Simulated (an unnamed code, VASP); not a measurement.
# AlNi3 in VASP and in the unnamed code

```
CELL_PARAMETERS angstrom
0.00000 2.79841 2.79841
2.79841 0.00000 2.79841
2.79841 2.79841 0.00000
ATOMIC_POSITIONS crystal
Al 0.51831 0.48169 0.48169
Ni 0.26589 0.23411 0.23411
Ni 0.95980 0.04020 0.04020
Ni 0.76589 0.73411 0.73411
```

Change from the starting cell: mode 7 (244.2 1/cm) frozen in, largest displacement +0.225 Å.

Alike in both runs: task single point; functional PBEsol; k mesh 14 × 14 × 14; occupations gaussian, width 0.15 eV; no spin polarisation.

|  | VASP | unnamed code |
| --- | --- | --- |
| version | VASP 6.6.1 | unnamed code |
| potentials or method | VASP PAW PBE potentials, release 64 (Al, Ni) | scalar-relativistic, plane waves, PAW |
| plane-wave cutoff (eV) | 520 | 420 |
| valence electrons in the cell | 33 | 57 |

|  | VASP | unnamed code | unnamed code less VASP |
| --- | --- | --- | --- |
| gap on the k mesh at the Fermi level (eV) | none | none | - |
| pressure (GPa) | 6.3 | 6.3 | -0.06 |
| traceless stress, the component that is largest in VASP (GPa) | -1.65 | -1.70 | -0.054 |
| rms of the force components (eV/Å) | 1.036 | 1.043 | +0.0070 |

VASP's potentials were made for PBE, not for PBEsol. Atom by atom the forces differ by 0.007 eV/Å (rms over components). A gap of «none» marks a metal or a gap that the smearing closes. With one functional, cell and mesh, what is left measures potentials, basis and numerics. VASP's potentials hold 33 valence electrons a cell and the unnamed code's 57, so a difference there can come from the potentials and not from the codes.

Run times:

- unnamed code: 16 s of wall time on 2 threads of an Intel Xeon Platinum 8488C (Sapphire Rapids), started by `dft run input.yaml --threads 2 --pin off --max-ram 5120MiB --backend cpu --events-out ev --progress --plain --runs-dir out`.

Each run was timed once on a host shared with other jobs, which can slow it. A time includes anything else that the run computed. The unnamed code was a development build.
